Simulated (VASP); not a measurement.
Set up this calculation in VASP 6.6.1, as the native input.

```yaml
Task: single point
Functional: r2SCAN
Potentials_or_basis: VASP PAW PBE potentials, release 64 (Ga_d, P)
Cutoff: 550 eV
k_mesh: 8 × 6 × 8
Occupations: gaussian, width 0.02 eV
Spin: no spin polarisation
Dipole_correction: no
Further_INCAR_settings: ALGO = Normal; EDIFF = 1e-06; NBANDS = 26
```

Crystal: GaP.

```
CELL_PARAMETERS angstrom
4.07403 0.00000 0.00000
0.00000 5.76155 0.00000
0.00000 0.00000 3.82319
ATOMIC_POSITIONS crystal
Ga 0.00000 0.00294 0.00000
Ga 0.50000 0.50294 0.50000
P 0.50000 0.24706 0.00000
P 0.00000 0.74706 0.50000
```

One way to write it, as run:

POSCAR

```
GaP
1.0
    4.0740339221      0.0000000000      0.0000000000
    0.0000000000      5.7615540508      0.0000000000
    0.0000000000      0.0000000000      3.8231909252
Ga P
2 2
Direct
    0.0000000000      0.0029366104      0.0000000000
    0.5000000000      0.5029366104      0.5000000000
    0.5000000000      0.2470633896      0.0000000000
    0.0000000000      0.7470633896      0.5000000000
```

INCAR.step1

```
SYSTEM = GaP
PREC     = Accurate       ! precision mode
ENCUT    = 550            ! plane-wave cutoff, eV
ISMEAR   = 0              ! smearing method
SIGMA    = 0.02           ! smearing width, eV
LREAL    = .FALSE.        ! projectors in reciprocal space
LASPH    = .TRUE.         ! aspherical terms in the spheres
NELM     = 120            ! most SCF steps
NBANDS   = 26             ! bands
GGA      = PE             ! functional
ALGO     = Normal         ! electronic algorithm
EDIFF    = 1E-5           ! SCF threshold, eV
LWAVE    = .TRUE.         ! write WAVECAR
LCHARG   = .FALSE.        ! write CHGCAR
GGA_COMPAT= .FALSE.
```

INCAR.step2

```
SYSTEM = GaP
PREC     = Accurate       ! precision mode
ENCUT    = 550            ! plane-wave cutoff, eV
EDIFF    = 1E-6           ! SCF threshold, eV
ISMEAR   = 0              ! smearing method
SIGMA    = 0.02           ! smearing width, eV
LREAL    = .FALSE.        ! projectors in reciprocal space
LASPH    = .TRUE.         ! aspherical terms in the spheres
NELM     = 120            ! most SCF steps
ALGO     = Normal         ! electronic algorithm
ISIF     = 2              ! what is computed and relaxed
LWAVE    = .FALSE.        ! write WAVECAR
LCHARG   = .FALSE.        ! write CHGCAR
METAGGA  = R2SCAN         ! meta-GGA
LMIXTAU  = .TRUE.       
NBANDS   = 26             ! bands
ISTART   = 1            
GGA_COMPAT= .FALSE.
```

KPOINTS

```
Automatic mesh
0
G
  8 6 8
  0 0 0
```

Potentials or basis: VASP PAW PBE potentials, release 64 (Ga_d, P).

Run with:

```console
$ cat potpaw_PBE.64/Ga_d/POTCAR potpaw_PBE.64/P/POTCAR > POTCAR
$ cp INCAR.step1 INCAR
$ mpirun -np 1 vasp_std > vasp.out
$ cp INCAR.step2 INCAR
$ mpirun -np 1 vasp_std > vasp.out
```

Results of the run:

The pressure is -7.1 GPa and the largest force is 0.031 eV/Å. The band gap on the k mesh is 1.06 eV.

Caveat: the cell stands under tension; the PAW data sets were made with another functional, which shifts forces and pressure a little.

Run time: 4.8 min on 1 thread of Intel(R) Xeon(R) 6975P-C (Granite Rapids), on a shared host, peak memory 0.36 GiB.
